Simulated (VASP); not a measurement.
The system is Zn2GeN2.

```xyz
5
Lattice="3.3487 0.0000 0.0000 -1.6744 2.9001 0.0000 0.0000 0.0000 5.7658" Properties=species:S:1:pos:R:3 pbc="T T T"
Zn    1.6744    0.9667    2.1457
Zn    0.0000    1.9334    3.6201
Ge    0.0000    0.0000    0.0000
N     1.6744    0.9667    4.1684
N     0.0000    1.9334    1.5974
```

The cell was generated, and may not be a known phase.

* Program: VASP 6.6.1
* Task: relaxation of cell and atoms
* Functional: PBE
* Potentials or basis: VASP PAW PBE potentials, release 64 (Zn, Ge_d, N)
* Cutoff: 600 eV
* k mesh: 6 × 6 × 4
* Occupations: gaussian, width 0.1 eV
* Spin: no spin polarisation

At the start: pressure 22.9 GPa; volume 11.20 Å³/atom.

Q: Where does the relaxation end?

A: Over 8 steps the energy falls by 143.0 meV/atom and the volume is 12.66 Å³/atom (+13.1 %); space group P-3m1 (No. 164, to 0.1 Å) before and after.

The path:
| step | energy change (eV) | largest force (eV/Å) | pressure (GPa) | volume (Å³) |
| --- | --- | --- | --- | --- |
| 1 | 0.0000 | 1.9047 | 22.91 | 55.99 |
| 2 | -0.4450 | 0.3701 | -10.48 | 70.00 |
| 3 | -0.6548 | 0.6404 | -1.54 | 64.12 |
| 4 | -0.6548 | 0.6532 | -1.20 | 63.95 |
| 5 | -0.6902 | 0.4226 | -0.11 | 63.31 |
| 6 | -0.7083 | 0.1033 | 1.78 | 62.42 |
| 7 | -0.7142 | 0.0468 | -0.56 | 63.60 |
| 8 | -0.7148 | 0.0322 | -0.02 | 63.32 |

Final structure:
```
CELL_PARAMETERS angstrom
3.47454 0.00000 0.00000
-1.73727 3.00904 0.00000
0.00000 0.00000 6.05646
ATOMIC_POSITIONS crystal
Zn 0.66667 0.33333 0.34773
Zn 0.33333 0.66667 0.65227
Ge 0.00000 0.00000 0.00000
N 0.66667 0.33333 0.73187
N 0.33333 0.66667 0.26813
```

The PBE cell relaxation behind this (5 atoms in its input) took 7.9 min (wall time) on one MPI rank of Intel Xeon 8259CL. The command was `mpirun -np 1 vasp_std > vasp.out`. The host was shared, so the time is rough.
